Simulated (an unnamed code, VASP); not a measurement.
**One calculation of BiPb4, two programs**

File INCAR:

```
SYSTEM = BiPb4
PREC = Accurate
ENCUT = 400
EDIFF = 1E-6
ISMEAR = -1
SIGMA = 0.1
LREAL = .FALSE.
LASPH = .TRUE.
NELM = 120
ALGO = Normal
ISIF = 2
LWAVE = .FALSE.
LCHARG = .FALSE.
LDIPOL = .TRUE.
IDIPOL = 3
DIPOL = 0.5 0.5 0.500
GGA = PE
NBANDS = 44
GGA_COMPAT = .FALSE.
NELMDL = -8
```

KPOINTS

```
regular mesh
0
G
  12 8 1
  0 0 0
```

The input POSCAR:

```
BiPb4
1.0
    3.5634551253      0.0000000000      0.0000000000
    0.0000000000      5.0394865671      0.0000000000
    0.0000000000      0.0000000000     23.1269000000
Bi Pb
1 4
Direct
    0.0000000000      0.0000000000      0.3566283126
    0.5000000000      0.5000000000      0.4218641746
    0.0000000000      0.0000000000      0.5000000013
    0.5000000000      0.5000000000      0.5781358269
    0.0000000000      0.0000000000      0.6433716846
```

Input for the unnamed code:

```yaml
crystal:
  lattice:
    - [3.5634551253, 0.0, 0.0]
    - [0.0, 5.0394865671, 0.0]
    - [0.0, 0.0, 23.1269]
  atoms:
    - { symbol: Bi, position: [0.0, 0.0, 0.3566283126] }
    - { symbol: Pb, position: [0.5, 0.5, 0.4218641746] }
    - { symbol: Pb, position: [0.0, 0.0, 0.5000000013] }
    - { symbol: Pb, position: [0.5, 0.5, 0.5781358269] }
    - { symbol: Pb, position: [0.0, 0.0, 0.6433716846] }
kpoints:
  mp_grid: { grid: [12, 8, 1] }
scf:
  occupations: { method: fermi_dirac, width: 0.1 }
hamiltonian:
  xc: pbe
  pseudopotentials: { kind: all_electron, lapw: { basis_error: 0.001 } }
output:
  forces: true
  stress: true
  eigenvalues: true
efield:
  axis: 3
  amplitude: 0
  dipole_correction: true
```

Alike in both runs: task single point; functional PBE; k mesh 12 × 8 × 1; occupations fermi-dirac, width 0.1 eV; no spin polarisation.

|  | VASP | unnamed code |
| --- | --- | --- |
| version | VASP 6.6.1 | unnamed code |
| potentials or method | VASP PAW PBE potentials, release 64 (Bi_d, Pb_d), cutoff 400 eV | all-electron LAPW, scalar-relativistic |

```csv
,VASP,unnamed code,unnamed code less VASP
rms of the force components (eV/Å),0.064,0.064,+0.0002
```

Atom by atom the forces differ by 0.000 eV/Å (rms over components). The unnamed code ran all-electron here, and VASP with PAW potentials.

Spin-orbit coupling is off throughout.

Cost of the runs:

- unnamed code: 253 s of wall time on 2 threads of an Arm Neoverse V1, started by `dft run input.yaml --threads 2 --pin off --max-ram 5120MiB --backend cpu --events-out ev --progress --plain --runs-dir out`.

Each time is that of a single run on a host shared with other jobs, which can slow it. A run may also have computed things that aren't shown. The unnamed code was a development build. These times show the scale of the cost.
